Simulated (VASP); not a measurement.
Wanted: the native input for a VASP 6.6.1 run.

```yaml
Task: single point
Functional: PBE
Dispersion: D3(BJ)
Potentials_or_basis: VASP PAW PBE potentials, release 64 (Se, In_d)
Cutoff: 520 eV
k_mesh: 9 × 9 × 1
Occupations: gaussian, width 0.05 eV
Spin: no spin polarisation
Dipole_correction: yes
Further_INCAR_settings: ALGO = Normal; EDIFF = 1e-06; NBANDS = 48
```

The structure of InSe lies in POSCAR:

```
InSe
1.0
    4.0266103640      0.0000000000      0.0000000000
   -2.0133051820      3.4871468663      0.0000000000
    0.0000000000      0.0000000000     28.2707108021
Se In
4 4
Direct
    0.0000000000      0.0000000000      0.1591753399
    0.0000000000      0.0000000000      0.3496677346
    0.2222222222      0.8888888889      0.4808989592
    0.2222222222      0.8888888889      0.6713913539
    0.6666666667      0.3333333333      0.2049979895
    0.6666666667      0.3333333333      0.3038451603
    0.8888888889      1.2222222222      0.5267216088
    0.8888888889      1.2222222222      0.6255687796
```

This cell differs from its parent crystal: layers slid over each other.

These files were run (other wordings do the same):

INCAR

```
SYSTEM = InSe
ALGO = Normal
DIPOL = 0.5 0.5 0.415
EDIFF = 1E-6
ENCUT = 520
GGA = PE
IDIPOL = 3
ISIF = 2
ISMEAR = 0
IVDW = 12
LASPH = .TRUE.
LCHARG = .TRUE.
LDIPOL = .TRUE.
LELF = .TRUE.
LREAL = .FALSE.
LVACPOTAV = .TRUE.
LVHAR = .TRUE.
LWAVE = .FALSE.
NBANDS = 48
NELM = 80
PREC = Accurate
SIGMA = 0.05
```

KPOINTS

```
k-points
0
G
  9 9 1
  0 0 0
```

Potentials or basis: VASP PAW PBE potentials, release 64 (Se, In_d).

The run is started by

```console
$ cat potpaw_PBE.64/Se/POTCAR potpaw_PBE.64/In_d/POTCAR > POTCAR
$ mpirun -np 1 vasp_std > vasp.out
```

Results of the run:

The largest force is 0.063 eV/Å, the band gap on the k mesh is 1.24 eV (least direct gap 1.28 eV) and the dispersion energy per atom is -0.246 eV.

Caveat: the cell differs from its parent crystal (layers slid over each other); spin-orbit coupling is left out, which moves the levels of the heavy elements.

It took 29 min on 1 thread of Intel Xeon 8481C (shared host), peak memory 0.83 GiB.
